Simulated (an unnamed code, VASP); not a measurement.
# MgO: VASP beside the unnamed code

INCAR

```
  ALGO = Normal
  EDIFF = 1E-6
  ENCUT = 840
  GGA_COMPAT = F
  ISIF = 2
  ISMEAR = 0
  LASPH = T
  LCHARG = F
  LREAL = F
  LWAVE = F
  NBANDS = 24
  NELM = 120
  PREC = Accurate
  SIGMA = 0.05
```

File KPOINTS:

```
k-points
0
Gamma
  6 6 6
```

Contents of POSCAR:

```
MgO
1.0
    3.5386735306      0.0000000000      0.0000000000
   -1.7693367653      3.0192917963      0.0000000000
    0.0000000000      0.0000000000      4.1780412200
Mg O
2 2
Direct
    0.6666666667      0.3333333333      0.7500000000
    0.3333333333      0.6666666667      0.2500000000
    0.6666666667      0.3333333333      0.2500000000
    0.3333333333      0.6666666667      0.7500000000
```

Input for the unnamed code:

```yaml
crystal:
  lattice:
    - [3.5386735306, 0.0, 0.0]
    - [-1.7693367653, 3.0192917963, 0.0]
    - [0.0, 0.0, 4.17804122]
  atoms:
    - { symbol: Mg, position: [0.6666666667, 0.3333333333, 0.75] }
    - { symbol: Mg, position: [0.3333333333, 0.6666666667, 0.25] }
    - { symbol: O, position: [0.6666666667, 0.3333333333, 0.25] }
    - { symbol: O, position: [0.3333333333, 0.6666666667, 0.75] }
basis:
  ecutwfc: 420
kpoints:
  mp_grid: { grid: [6, 6, 6] }
hamiltonian:
  xc: lda
scf:
  occupations: { method: gaussian, width: 0.05 }
output:
  forces: true
  stress: true
  eigenvalues: true
```

Change from the starting cell: strain +0.0150 x Voigt [1, 0, 0, 0, 0, 0], atoms carried along.

Alike in both runs: task single point; functional LDA; k mesh 6 × 6 × 6; occupations gaussian, width 0.05 eV; no spin polarisation.

```csv
,VASP,unnamed code
version,VASP 6.6.1,unnamed code
potentials or method,"VASP PAW LDA potentials, release 64 (Mg_sv, O)","scalar-relativistic, plane waves, PAW"
plane-wave cutoff (eV),840,420
valence electrons in the cell,32,32
```

The unnamed code gave:

* gap on the k mesh at the Fermi level (eV): 3.27
* least direct gap on the mesh (eV): 3.27
* pressure (GPa): -5.8
* traceless stress, the component that is largest in VASP (GPa): -1.45
* rms of the force components (eV/Å): 0.061

Problem. Estimate VASP's values.

Solution. gap on the k mesh at the Fermi level (eV): 3.28; least direct gap on the mesh (eV): 3.28; pressure (GPa): -5.3; traceless stress, the component that is largest in VASP (GPa): -1.49; rms of the force components (eV/Å): 0.063.

LDA's correlation is that of Perdew and Zunger in VASP and of Perdew and Wang (1992) in the unnamed code. Atom by atom the forces differ by 0.002 eV/Å (rms over components).

Run times:

- unnamed code: 3.2 s of wall time on 1 thread of an AMD EPYC (Zen 3), started by `dft run input.yaml --threads 1 --pin off --max-ram 2560MiB --backend cpu --events-out ev --progress --plain --runs-dir out`.

Each run was timed once on a shared host, so it is rough. A time includes anything else that the run computed. The unnamed code was a development build. These times show the scale of the cost.
